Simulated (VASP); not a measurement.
# Cu2O (Pn-3m) in VASP: vibrations by perturbation theory with PBE

Aim: the vibrations by perturbation theory of Cu2O with PBE.

Everything below comes from runs of VASP 6.6.1. Logs are shortened: lines on timing, memory, paths and dates and some standing lists are left out, and cuts for length are marked.

## (1) The cell of the first run

Symmetry: Pn-3m, No. 224, cubic system. The conventional cell has a = 4.298 Å, b = 4.298 Å, c = 4.298 Å, α = 90.00°, β = 90.00°, γ = 90.00°. Cu (site symmetry -3m) has 2 O at 1.86 Å within 2.5 Å. O (site symmetry -43m) has 4 Cu at 1.86 Å within 2.5 Å.

## (2) Vibrations by perturbation theory, PBE

INCAR reads:

```
PREC = Accurate
ENCUT = 600
EDIFF = 1E-8
ISMEAR = 0
SIGMA = 0.05
LREAL = F
LASPH = T
NELM = 120
ALGO = Normal
ISIF = 2
LWAVE = F
LCHARG = F
GGA = PE
IBRION = 8
NSW = 1
GGA_COMPAT = F
```

KPOINTS reads:

```
regular mesh
0
Gamma
  8 8 8
```

POSCAR reads:

```
Cu2O
1.0
    4.2982410557      0.0000000000      0.0000000000
    0.0000000000      4.2982410557      0.0000000000
    0.0000000000      0.0000000000      4.2982410557
Cu O
4 2
Direct
    0.2500000000      0.2500000000      0.2500000000
    0.2500000000      0.7500000000      0.7500000000
    0.7500000000      0.7500000000      0.2500000000
    0.7500000000      0.2500000000      0.7500000000
    0.0000000000      0.0000000000      0.0000000000
    0.5000000000      0.5000000000      0.5000000000
```

Potentials or basis: VASP PAW PBE potentials, release 64 (Cu, O).

Launch:

```sh
cat potpaw_PBE.64/Cu/POTCAR potpaw_PBE.64/O/POTCAR > POTCAR
mpirun -np 1 vasp_std > vasp.out
```

OUTCAR:

```text
PREC = Accurate
   ENCUT = 600
   EDIFF = 1E-8
   ISMEAR = 0
   LREAL = F
   LASPH = T
   NELM = 120
   ISIF = 2
   GGA = PE
   IBRION = 8
   NSW = 1

 ion  position               nearest neighbor table
   1  0.250  0.250  0.250-   5 1.86   6 1.86
   2  0.250  0.750  0.750-   5 1.86   6 1.86
   3  0.750  0.750  0.250-   5 1.86   6 1.86
   4  0.750  0.250  0.750-   5 1.86   6 1.86
   5  0.000  0.000  0.000-   1 1.86   2 1.86   3 1.86   4 1.86
   6  0.500  0.500  0.500-   1 1.86   2 1.86   3 1.86   4 1.86

  LATTYP: Found a simple cubic cell.
 ALAT       =     4.2982410557

  Lattice vectors:

 A1 = (   4.2982410557,   0.0000000000,   0.0000000000)
 A2 = (   0.0000000000,   4.2982410557,   0.0000000000)
 A3 = (   0.0000000000,   0.0000000000,   4.2982410557)

Analysis of symmetry for initial positions (statically):
=====================================================================
 Subroutine PRICEL returns:
 Original cell was already a primitive cell.

 Routine SETGRP: Setting up the symmetry group for a
 simple cubic supercell.

 Subroutine GETGRP returns: Found 48 space group operations
 (whereof 24 operations were pure point group operations)
 out of a pool of 48 trial point group operations.

The static configuration has the point symmetry T_d .
 The point group associated with its full space group is O_h .

Analysis of symmetry for dynamics (positions and initial velocities):
=====================================================================
 Subroutine PRICEL returns:
 Original cell was already a primitive cell.

 Routine SETGRP: Setting up the symmetry group for a
 simple cubic supercell.

 Subroutine GETGRP returns: Found 48 space group operations
 (whereof 24 operations were pure point group operations)
 out of a pool of 48 trial point group operations.

The dynamic configuration has the point symmetry T_d .
 The point group associated with its full space group is O_h .

 Subroutine INISYM returns: Found 48 space group operations
 (whereof 24 operations are pure point group operations),
 and found     1 'primitive' translations

----------------------------------------------------------------------------------------

                                     Primitive cell

  volume of cell :      79.4095

  direct lattice vectors                    reciprocal lattice vectors
     4.298241056  0.000000000  0.000000000     0.232653308  0.000000000  0.000000000
     0.000000000  4.298241056  0.000000000     0.000000000  0.232653308  0.000000000
     0.000000000  0.000000000  4.298241056     0.000000000  0.000000000  0.232653308

  length of vectors
     4.298241056  4.298241056  4.298241056     0.232653308  0.232653308  0.232653308

  position of ions in fractional coordinates (direct lattice)
     0.250000000  0.250000000  0.250000000
     0.250000000  0.750000000  0.750000000
     0.750000000  0.750000000  0.250000000
     0.750000000  0.250000000  0.750000000
     0.000000000  0.000000000  0.000000000
     0.500000000  0.500000000  0.500000000

  ion indices of the primitive-cell ions
   primitive index   ion index
                 1           1
                 2           2
[... 125 lines left out ...]
  energy without entropy =      -27.29213577  energy(sigma->0) =      -27.29213577

 E-fermi :   4.7095     XC(G=0): -10.9016

 val. band max:        4.4753480670   @ k =   0.0000   0.0000   0.0000
 cond. band min:       4.9555284878   @ k =   0.0000   0.0000   0.0000
 fundamental gap:      0.4801804208
 Fermi energy:         4.7095011178

 k-point     1 :       0.0000    0.0000    0.0000
  band No.  band energies     occupation
      1     -15.4655      2.00000
      2     -14.7779      2.00000
      3      -2.5437      2.00000
      4      -2.5437      2.00000
      5      -2.5437      2.00000
      6      -0.2204      2.00000
[... 853 lines left out ...]
     32       8.3145      0.00000
     33      10.3679      0.00000

 [... further k-points ...]

------------------------ aborting loop because EDIFF is reached ----------------------------------------

  FORCE on cell =-STRESS in cart. coord.  units (eV):
  Direction    XX          YY          ZZ          XY          YZ          ZX
  --------------------------------------------------------------------------------------
  -------------------------------------------------------------------------------------
  Total        0.3445431      0.3445431      0.3445431     -0.0000000     -0.0000000      0.0000000
  in kB        6.9515520      6.9515520      6.9515520     -0.0000000     -0.0000000      0.0000000
  external PRESSURE =       6.9515520 kB  Pullay stress =       0.0000000 kB

 VOLUME and BASIS-vectors are now :
 -----------------------------------------------------------------------------
  energy-cutoff  :      600.00
  volume of cell :       79.41
      direct lattice vectors                 reciprocal lattice vectors
     4.298241056  0.000000000  0.000000000     0.232653308  0.000000000  0.000000000
     0.000000000  4.298241056  0.000000000     0.000000000  0.232653308  0.000000000
     0.000000000  0.000000000  4.298241056     0.000000000  0.000000000  0.232653308

 POSITION                                       TOTAL-FORCE (eV/Angst)
 -----------------------------------------------------------------------------------
      1.07456      1.07456      1.07456        -0.000000      0.000000      0.000000
      1.07456      3.22368      3.22368         0.000000      0.000000      0.000000
      3.22368      3.22368      1.07456         0.000000     -0.000000      0.000000
      3.22368      1.07456      3.22368        -0.000000     -0.000000     -0.000000
      0.00000      0.00000      0.00000        -0.000000     -0.000000     -0.000000
      2.14912      2.14912      2.14912        -0.000000     -0.000000     -0.000000
 -----------------------------------------------------------------------------------
    total drift:                                0.000000      0.000000      0.000000

  FREE ENERGIE OF THE ION-ELECTRON SYSTEM (eV)
  ---------------------------------------------------
  free  energy   TOTEN  =       -27.2921357744 eV

  energy  without entropy=      -27.2921357744  energy(sigma->0) =      -27.29213577

[... ionic steps 2 to 15 ...]

--------------------------------------- Ionic step       16  -------------------------------------------

 Free energy of the ion-electron system (eV)
  ---------------------------------------------------
  ---------------------------------------------------
  free energy    TOTEN  =        -0.36854848 eV

  energy without entropy =       -0.36854848

------------------------ aborting loop because EDIFF is reached ----------------------------------------

 INTERNAL STRAIN TENSOR  FOR ION    5  DIRECTION 1   (eV/Angst):
 -----------------------------------------------------------------------------
     0.00196  0.00000  0.00000
    -0.00000 -0.00094 14.57789
     0.00000 14.57789 -0.00094

 INTERNAL STRAIN TENSOR FOR ION    6 for displacements in x,y,z  (eV/Angst):
          X           Y           Z          XY          YZ          ZX
  --------------------------------------------------------------------------------
  x    -0.00000     0.00000     0.00000    -0.00000   -14.57789    -0.00000
  y     0.00000    -0.00000     0.00000     0.00000    -0.00000   -14.57789
  z     0.00000     0.00000    -0.00000   -14.57789    -0.00000    -0.00000

 SECOND DERIVATIVES (NOT SYMMETRIZED)
 ------------------------------------
               1X          1Y          1Z          2X          2Y          2Z          3X          3Y          3Z          4X          4Y          4Z          5X          5Y          5Z          6X          6Y          6Z
  1X    -8.993677   -7.340762   -7.340762   -0.486045    0.303529    0.303529    0.388689    0.638480   -0.303299    0.388689   -0.303299    0.638480    4.351173    3.351026    3.351026    4.351173    3.351026    3.351026
  1Y    -7.340762   -8.993677   -7.340762   -0.303299    0.388689    0.638480    0.638480    0.388689   -0.303299    0.303529   -0.486045    0.303529    3.351026    4.351173    3.351026    3.351026    4.351173    3.351026
  1Z    -7.340762   -7.340762   -8.993677   -0.303299    0.638480    0.388689    0.303529    0.303529   -0.486045    0.638480   -0.303299    0.388689    3.351026    3.351026    4.351173    3.351026    3.351026    4.351173
  2X    -0.486045   -0.303529   -0.303529   -8.993677    7.340762    7.340762    0.388689    0.303299   -0.638480    0.388689   -0.638480    0.303299    4.351173   -3.351026   -3.351026    4.351173   -3.351026   -3.351026
  2Y     0.303299    0.388689    0.638480    7.340762   -8.993677   -7.340762   -0.303529   -0.486045    0.303529   -0.638480    0.388689   -0.303299   -3.351026    4.351173    3.351026   -3.351026    4.351173    3.351026
  2Z     0.303299    0.638480    0.388689    7.340762   -7.340762   -8.993677   -0.638480   -0.303299    0.388689   -0.303529    0.303529   -0.486045   -3.351026    3.351026    4.351173   -3.351026    3.351026    4.351173
  3X     0.388689    0.638480    0.303299    0.388689   -0.303299   -0.638480   -8.993677   -7.340762    7.340762   -0.486045    0.303529   -0.303529    4.351173    3.351026   -3.351026    4.351173    3.351026   -3.351026
  3Y     0.638480    0.388689    0.303299    0.303529   -0.486045   -0.303529   -7.340762   -8.993677    7.340762   -0.303299    0.388689   -0.638480    3.351026    4.351173   -3.351026    3.351026    4.351173   -3.351026
  3Z    -0.303529   -0.303529   -0.486045   -0.638480    0.303299    0.388689    7.340762    7.340762   -8.993677    0.303299   -0.638480    0.388689   -3.351026   -3.351026    4.351173   -3.351026   -3.351026    4.351173
  4X     0.388689    0.303299    0.638480    0.388689   -0.638480   -0.303299   -0.486045   -0.303529    0.303529   -8.993677    7.340762   -7.340762    4.351173   -3.351026    3.351026    4.351173   -3.351026    3.351026
  4Y    -0.303529   -0.486045   -0.303529   -0.638480    0.388689    0.303299    0.303299    0.388689   -0.638480    7.340762   -8.993677    7.340762   -3.351026    4.351173   -3.351026   -3.351026    4.351173   -3.351026
  4Z     0.638480    0.303299    0.388689    0.303529   -0.303529   -0.486045   -0.303299   -0.638480    0.388689   -7.340762    7.340762   -8.993677    3.351026   -3.351026    4.351173    3.351026   -3.351026    4.351173
  5X     4.357468    3.351711    3.351711    4.357468   -3.351711   -3.351711    4.357468    3.351711   -3.351711    4.357468   -3.351711    3.351711  -16.165189    0.000000    0.000000   -1.264682   -0.000000    0.000000
  5Y     3.351711    4.357468    3.351711   -3.351711    4.357468    3.351711    3.351711    4.357468   -3.351711   -3.351711    4.357468   -3.351711    0.000000  -16.165189    0.000000    0.000000   -1.264682    0.000000
  5Z     3.351711    3.351711    4.357468   -3.351711    3.351711    4.357468   -3.351711   -3.351711    4.357468    3.351711   -3.351711    4.357468    0.000000   -0.000000  -16.165189   -0.000000   -0.000000   -1.264682
  6X     4.357468    3.351711    3.351711    4.357468   -3.351711   -3.351711    4.357468    3.351711   -3.351711    4.357468   -3.351711    3.351711   -1.264682   -0.000000    0.000000  -16.165189    0.000000    0.000000
  6Y     3.351711    4.357468    3.351711   -3.351711    4.357468    3.351711    3.351711    4.357468   -3.351711   -3.351711    4.357468   -3.351711    0.000000   -1.264682    0.000000    0.000000  -16.165189    0.000000
  6Z     3.351711    3.351711    4.357468   -3.351711    3.351711    4.357468   -3.351711   -3.351711    4.357468    3.351711   -3.351711    4.357468   -0.000000   -0.000000   -1.264682    0.000000   -0.000000  -16.165189

 Eigenvectors and eigenvalues of the dynamical matrix
 ----------------------------------------------------

   1 f  =   18.493773 THz   116.199801 2PiTHz  616.885855 cm-1    76.484064 meV
             X         Y         Z           dx          dy          dz
      1.074560  1.074560  1.074560     0.064169    0.100129    0.074078
      1.074560  3.223681  3.223681    -0.174935    0.191077    0.165026
      3.223681  3.223681  1.074560     0.064169    0.100129   -0.074078
      3.223681  1.074560  3.223681    -0.174935    0.191077   -0.165026
      0.000000  0.000000  0.000000     0.220887   -0.580716    0.000000
      2.149121  2.149121  2.149121     0.220887   -0.580716    0.000000
[... 145 lines left out ...]
  18 f/i=    0.006257 THz     0.039315 2PiTHz    0.208718 cm-1     0.025878 meV
             X         Y         Z           dx          dy          dz
      1.074560  1.074560  1.074560    -0.067762   -0.067607   -0.461267
      1.074560  3.223681  3.223681    -0.068596   -0.067714   -0.461374
      3.223681  3.223681  1.074560    -0.068489   -0.068334   -0.461481
      3.223681  1.074560  3.223681    -0.067869   -0.068441   -0.461374
      0.000000  0.000000  0.000000    -0.034145   -0.034067   -0.231062
      2.149121  2.149121  2.149121    -0.034145   -0.034067   -0.231062

--------------------------------------------------------------------------------------------------------

 ELASTIC MODULI CONTR FROM IONIC RELAXATION (kBar)
 Direction    XX          YY          ZZ          XY          YZ          ZX
 --------------------------------------------------------------------------------
 XX          -0.0000      0.0000      0.0000      0.0000     -0.0000     -0.0000
 YY           0.0000     -0.0000      0.0000     -0.0000      0.0000     -0.0000
 ZZ           0.0000      0.0000     -0.0000     -0.0000     -0.0000      0.0000
 XY           0.0000     -0.0000     -0.0000   -575.5149     -0.0000     -0.0000
 YZ          -0.0000      0.0000     -0.0000     -0.0000   -575.5149     -0.0000
 ZX          -0.0000     -0.0000      0.0000     -0.0000     -0.0000   -575.5149
 --------------------------------------------------------------------------------
```

It took 34 min on 1 thread of AMD EPYC 9755, shared host; peak memory 0.9 GiB.

What came out:

```yaml
Highest_phonon_frequency_at_Γ_LO-TO_splitting_left_out: 617 cm⁻¹
```

Phonon frequencies in cm⁻¹ (negative: imaginary):
| q point | frequencies |
| --- | --- |
| (0.000, 0.000, 0.000) | 0 0 0 70 70 70 85 85 145 145 145 343 503 503 503 617 617 617 |
